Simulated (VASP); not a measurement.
Input of a VASP 6.6.1 run:

INCAR

```
ALGO = Normal ; EDIFF = 1E-6
ENCUT = 500 ; GGA = PE
GGA_COMPAT = False ; ISIF = 2
ISMEAR = 0 ; LASPH = True
LCHARG = False ; LREAL = False
LWAVE = False ; NBANDS = 30
NELM = 120 ; PREC = Accurate
SIGMA = 0.2
```

KPOINTS

```
k-points
0
Gamma
  3 3 3
```

Contents of POSCAR:

```
CdS5
1.0
    7.2065187264      0.0000000000      0.0000000000
   -3.6032593632      6.2410282899      0.0000000000
    0.0000000000      0.0000000000      5.0198240254
Cd S
1 5
Direct
    0.0000000000      0.0000000000      0.5000000000
    0.3333333333      0.6666666667      0.5000000000
    0.6666666667      0.3333333333      0.5000000000
    0.3695683974      0.0000000000      0.5000000000
    0.0000000000      0.3695683974      0.5000000000
    0.6304316026      0.6304316026      0.5000000000
```

Potentials or basis: VASP PAW PBE potentials, release 64 (Cd, S).

Launch:

```sh
$ cat potpaw_PBE.64/Cd/POTCAR potpaw_PBE.64/S/POTCAR > POTCAR
$ mpirun -np 1 vasp_std > vasp.out
```

Task: What does it give for the pressure?

Result: -0.1 GPa.

Task: Estimate the largest force.

Result: 0.027 eV/Å.

Task: Estimate the band gap on the k mesh.

Result: Zero (bands 21 and 22 overlap by 0.33 eV).

Forces in eV/Å, atoms in the order of the input:
```
Cd   0.000  0.000  0.000
S    0.000  0.000  0.000
S    0.000  0.000  0.000
S    0.027  0.000  0.000
S   -0.014  0.023  0.000
S   -0.014 -0.023  0.000
```

Caveat: the k points lie up to 0.42 Å⁻¹ apart; semilocal functionals underestimate gaps, and a narrow one can read as zero.

Cost: the PBE single point behind this (6 atoms in its input) needed 59 s of wall time on one MPI rank of Intel Xeon (Emerald Rapids). The host was shared with other jobs, which can slow a run.
